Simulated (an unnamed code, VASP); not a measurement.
## CsPbBr3: VASP beside the unnamed code

```
Cs Pb Br
1.0
     5.87000    0.00000    0.00000
     0.00000    6.04610    0.00000
     0.00000    0.00000    5.87000
Cs Pb Br
1 1 3
Direct
  0.00000 0.00000 0.00000
  0.50000 0.50000 0.50000
  0.00000 0.50000 0.50000
  0.50000 0.00000 0.50000
  0.50000 0.50000 0.00000
```

Change from the starting cell: strain +0.0300 x Voigt [0, 1, 0, 0, 0, 0], atoms carried along.

Alike in both runs: task single point; functional PBEsol; k mesh 6 × 6 × 6; occupations gaussian, width 0.05 eV; no spin polarisation.

```csv
,VASP,unnamed code
version,VASP 6.6.1,unnamed code
potentials or method,"VASP PAW PBE potentials, release 64 (Cs_sv, Pb_d, Br)","scalar-relativistic, plane waves, PAW"
plane-wave cutoff (eV),520,420
valence electrons in the cell,44,44
```

|  | VASP | unnamed code | unnamed code less VASP |
| --- | --- | --- | --- |
| gap on the k mesh at the Fermi level (eV) | 1.41 | 1.41 | -0.001 |
| least direct gap on the mesh (eV) | 1.41 | 1.41 | -0.001 |
| pressure (GPa) | -0.5 | -0.5 | 0.00 |
| traceless stress, the component that is largest in VASP (GPa) | -0.75 | -0.75 | +0.002 |

VASP's potentials were made for PBE, not for PBEsol. The functional is the same, so the differences come from potentials, cutoffs and numerics.

Neither program's run includes spin-orbit coupling.

Time and hardware:

- unnamed code: 9.7 s of wall time on 1 thread of an Arm Neoverse V2, started by `dft run input.yaml --threads 1 --pin off --max-ram 2560MiB --backend cpu --events-out ev --progress --plain --runs-dir out`.

Each time is that of a single run on a host shared with other jobs, which can slow it. A time includes anything else that the run computed. The unnamed code was a development build.
